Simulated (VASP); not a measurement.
A run of VASP 6.6.1 is set up as follows.

The input INCAR:

```
PREC = Accurate
ENCUT = 520
EDIFF = 1E-6
ISMEAR = 0
SIGMA = 0.15
LREAL = F
LASPH = T
NELM = 60
ALGO = Fast
ISIF = 2
LWAVE = F
LCHARG = F
GGA = PE
NBANDS = 22
```

The input KPOINTS:

```
Automatic mesh
0
Gamma
  18 18 10
```

File POSCAR:

```
Rh
1.0
    2.7794000000      0.0000000000      0.0000000000
   -1.3897000000      2.4070310073      0.0000000000
    0.0000000000      0.0000000000      4.5254000000
Rh
2
Direct
    0.6666666667      0.3333333333      0.7500000000
    0.3333333333      0.6666666667      0.2500000000
```

Potentials or basis: VASP PAW PBE potentials, release 64 (Rh_pv).

The run is started by

```console
$ cat potpaw_PBE.64/Rh_pv/POTCAR > POTCAR
$ mpirun -np 1 vasp_std > vasp.out
```

Question: Estimate the band gap on the k mesh.

Answer: Zero (bands 15 and 16 overlap by 2.06 eV).

Question: What does it give for the pressure?

Answer: -14.8 GPa.

Stress tensor (GPa, compression positive):
```
-14.02   0.00   0.00
  0.00 -14.02   0.00
  0.00   0.00 -16.41
```

Caveat: the cell stands under tension.

Timing: the PBE single point behind this (2 atoms in its input) needed 53 s on one MPI rank of Intel Xeon 6975P-C (Granite Rapids). The host was shared with other jobs.
